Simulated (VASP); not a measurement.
Write the native input for VASP 6.6.1 that does the following.

```
Task                   : relaxation of cell and atoms
Functional             : LDA
Potentials or basis    : VASP PAW LDA potentials, release 64 (Cd, Se)
Cutoff                 : 500 eV
k mesh                 : 10 × 10 × 10
Occupations            : gaussian, width 0.02 eV
Spin                   : no spin polarisation
Dipole correction      : no
Further INCAR settings : ALGO = Normal; EDIFF = 1e-07; IBRION = 2; EDIFFG = -0.002; NSW = 100; ISIF = 3
```

The structure of CdSe lies in POSCAR:

```
CdSe
1.0
    0.0000000000      3.0500000000      3.0500000000
    3.0500000000      0.0000000000      3.0500000000
    3.0500000000      3.0500000000      0.0000000000
Cd Se
1 1
Direct
    0.0000000000      0.0000000000      0.0000000000
    0.2500000000      0.2500000000      0.2500000000
```

The input as run:

INCAR

```
SYSTEM = CdSe
  ALGO = Normal
  EDIFF = 1E-7
  EDIFFG = -0.002
  ENCUT = 500
  GGA = CA
  GGA_COMPAT = .False.
  IBRION = 2
  ISIF = 3
  ISMEAR = 0
  LASPH = .True.
  LCHARG = .False.
  LREAL = .False.
  LWAVE = .False.
  NELM = 120
  NELMIN = 4
  NSW = 100
  PREC = Accurate
  SIGMA = 0.02
```

KPOINTS

```
k-points
0
Gamma
  10 10 10
  0 0 0
```

Potentials or basis: VASP PAW LDA potentials, release 64 (Cd, Se).

Launch:

```bash
$ cat potpaw_LDA.64/Cd/POTCAR potpaw_LDA.64/Se/POTCAR > POTCAR
$ mpirun -np 1 vasp_std > vasp.out
```

It gave:

```json
{
 "Relaxed volume": "27.33 Å³/atom",
 "Relaxed cell": "a = 4.260 Å, b = 4.260 Å, c = 4.260 Å, α = 60.00°, β = 60.00°, γ = 60.00°",
 "Space group after relaxing (to 0.1 Å)": "F-43m (No. 216)",
 "Energy gained by relaxing": "6.7 meV/atom",
 "Ionic steps": "3",
 "Pressure after relaxing": "0.0 GPa",
 "Band gap on the k mesh": "0.42 eV"
}
```

Caveat: semilocal functionals underestimate gaps, and a narrow one can read as zero.

It took 79 s on 1 thread of Intel Xeon 8481C, with other jobs on the host, peak memory 0.18 GiB.
